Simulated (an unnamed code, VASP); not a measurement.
**Cu in VASP and in the unnamed code**

The input POSCAR:

```
Cu
1.0
    2.3701535177      0.0000000000      0.0000000000
    0.0000000000      2.3701535177      0.0000000000
    0.0000000000      0.0000000000      2.3701535177
Cu
1
Direct
    0.0000000000      0.0000000000      0.0000000000
```

INCAR.step1

```
ALGO = Normal
EDIFF = 1E-4
ENCUT = 600
GGA = PE
ISMEAR = 0
LASPH = T
LCHARG = F
LREAL = F
LWAVE = T
NELM = 60
PREC = Accurate
SIGMA = 0.1
```

INCAR.step2

```
ALGO = Normal
EDIFF = 1E-6
EDIFFG = -0.01
ENCUT = 600
IBRION = 2
ISIF = 3
ISMEAR = 0
ISTART = 1
LASPH = T
LCHARG = F
LMIXTAU = T
LREAL = F
LWAVE = F
METAGGA = R2SCAN
NELM = 60
NSW = 100
PREC = Accurate
SIGMA = 0.1
```

KPOINTS

```
k-points
0
Gamma
  24 24 24
```

Input for the unnamed code:

```yaml
crystal:
  lattice:
    - [2.3701535177, 0.0, 0.0]
    - [0.0, 2.3701535177, 0.0]
    - [0.0, 0.0, 2.3701535177]
  atoms:
    - { symbol: Cu, position: [0.0, 0.0, 0.0] }
basis:
  ecutwfc: 500
kpoints:
  mp_grid: { grid: [24, 24, 24] }
hamiltonian:
  xc: r2scan
scf:
  occupations: { method: gaussian, width: 0.1 }
output:
  forces: true
  stress: true
  eigenvalues: true
relax:
  adjacent_minimum: "off"
  f_tol: 0.01
  max_steps: 80
  cell: { stress_tol: 0.05 }
```

Alike in both runs: task relaxation of cell and atoms; functional r2SCAN; k mesh 24 × 24 × 24; occupations gaussian, width 0.1 eV; no spin polarisation.

|  | VASP | unnamed code |
| --- | --- | --- |
| version | VASP 6.6.1 | unnamed code |
| potentials or method | VASP PAW PBE potentials, release 64 (Cu) | scalar-relativistic, plane waves, PAW |
| plane-wave cutoff (eV) | 600 | 500 |
| valence electrons in the cell | 11 | 19 |

|  | VASP | unnamed code | unnamed code less VASP |
| --- | --- | --- | --- |
| gap on the k mesh at the Fermi level, each at its own relaxed structure (eV) | none | none | - |
| relaxed volume (Å³/atom) | 13.35 | 13.30 | -0.051 |
| relaxed length of the cell vector where the two differ most in proportion (Å) | 2.372 | 2.369 | -0.0030 |

VASP's potentials were made for PBE, not for r2SCAN. A gap of «none» marks a metal or a gap that the smearing closes. VASP's potentials hold 11 valence electrons a cell and the unnamed code's 19, so a difference there can come from the potentials and not from the codes.
